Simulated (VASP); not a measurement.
Input of a VASP 6.6.1 run:

INCAR

```
PREC = Accurate ; ENCUT = 520
EDIFF = 1E-6 ; ISMEAR = 0
SIGMA = 0.1 ; LREAL = F
LASPH = T ; NELM = 100
ALGO = Normal ; ISIF = 2
LWAVE = F ; LCHARG = F
LDIPOL = T ; IDIPOL = 3
DIPOL = 0.5 0.5 0.323 ; GGA = PE
NBANDS = 80
```

File KPOINTS:

```
regular mesh
0
Gamma
  6 6 1
```

POSCAR

```
Cu12C
1.0
    5.1332392722      0.0000000000      0.0000000000
   -2.5666196361      4.4455156134      0.0000000000
    0.0000000000      0.0000000000     19.6236279128
Cu C
12 1
Direct
    0.3333333333      0.1666666667      0.2038359073
    0.3333333333      0.6666666666      0.2038359073
    0.8333333333      0.1666666667      0.2038359073
    0.8333333333      0.6666666666      0.2038359073
    0.1666666667      0.3333333333      0.3089002473
    0.1666666667      0.8333333333      0.3089002473
    0.6666666667      0.3333333333      0.3089002473
    0.6666666667      0.8333333333      0.3089002473
    0.0000000000      0.0000000000      0.4139717665
    0.0000000000      0.5000000000      0.4139717665
    0.5000000000      0.0000000000      0.4139717665
    0.5000000000      0.5000000000      0.4139717665
    0.1666666667      0.0833333334      0.4920481164
```

Potentials or basis: VASP PAW PBE potentials, release 64 (Cu, C).

Run with:

```sh
$ cat potpaw_PBE.64/Cu/POTCAR potpaw_PBE.64/C/POTCAR > POTCAR
$ mpirun -np 1 vasp_std > vasp.out
```

Q: What does it give for the band gap on the k mesh?

A: Zero (bands 68 and 69 overlap by 0.23 eV).

Q: Predict the largest force.

A: 1.798 eV/Å.

Forces in eV/Å, atoms in the order of the input:
```
Cu   0.006  0.004 -0.090
Cu   0.025  0.015 -0.038
Cu   0.006 -0.067 -0.020
Cu  -0.056  0.038 -0.020
Cu  -0.041  0.050 -0.059
Cu   0.022 -0.061 -0.059
Cu  -0.008 -0.004 -0.012
Cu   0.016  0.009 -0.058
Cu  -1.103 -0.637 -1.269
Cu   0.026  0.015  0.250
Cu  -0.303  0.023  0.630
Cu  -0.132 -0.274  0.630
C    1.542  0.890  0.116
```

Timing: the PBE single point behind this (13 atoms in its input) needed 27 min (wall time) on one MPI rank of Intel Xeon Platinum 8259CL (Skylake/Cascade Lake). The host was shared with other jobs, which can slow a run.
